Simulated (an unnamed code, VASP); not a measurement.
**Al3N2 in VASP and in the unnamed code**

```xyz
5
Lattice="1.4563 0.8408 6.8232 -1.4563 0.8408 6.8232 0.0000 -1.6816 6.8232" Properties=species:S:1:pos:R:3 pbc="T T T"
Al    0.0000    0.0000    0.0000
Al    0.0000    0.0000    4.4608
Al    0.0000    0.0000   16.0087
N     0.0000    0.0000    7.9926
N     0.0000    0.0000   12.4769
```

Alike in both runs: functional PBE; k mesh 6 × 6 × 6; occupations gaussian, width 0.1 eV; no spin polarisation.

The unnamed code relaxed the structure, and its values are those at the end. VASP's run is a single point on that final structure, the one shown.

|  | VASP | unnamed code |
| --- | --- | --- |
| version | VASP 6.6.1 | unnamed code |
| potentials or method | VASP PAW PBE potentials, release 64 (Al, N) | scalar-relativistic, plane waves, PAW |
| plane-wave cutoff (eV) | 520 | 420 |
| valence electrons in the cell | 19 | 19 |

The unnamed code gave:

```
gap on the k mesh at the Fermi level (eV) : none
pressure (GPa)                            : 0.0
rms of the force components (eV/Å)        : 0.003
```

Question: What did VASP give for the same quantities?

Answer: gap on the k mesh at the Fermi level (eV): none; pressure (GPa): -0.2; rms of the force components (eV/Å): 0.007.

A gap of «none» marks a metal or a gap that the smearing closes.

The k mesh is coarse, so the values compare programs but aren't converged.

Cost of the runs:

|  | VASP | unnamed code |
| --- | --- | --- |
| wall time | not given | 7.6 s |
| run on | 1 core | 1 thread |
| processor | Intel Xeon 8259CL | Intel Xeon 6975P-C (Granite Rapids) |
| launch command | `mpirun -np 1 vasp_std > vasp.out` | `dft run input.yaml --threads 1 --pin off --max-ram 2560MiB --backend cpu --events-out ev --progress --plain --runs-dir out` |

Each run was timed once on a host shared with other jobs, which can slow it. The unnamed code's time covers its whole relaxation, of 8 steps. The unnamed code was a development build. These times show the scale of the cost.
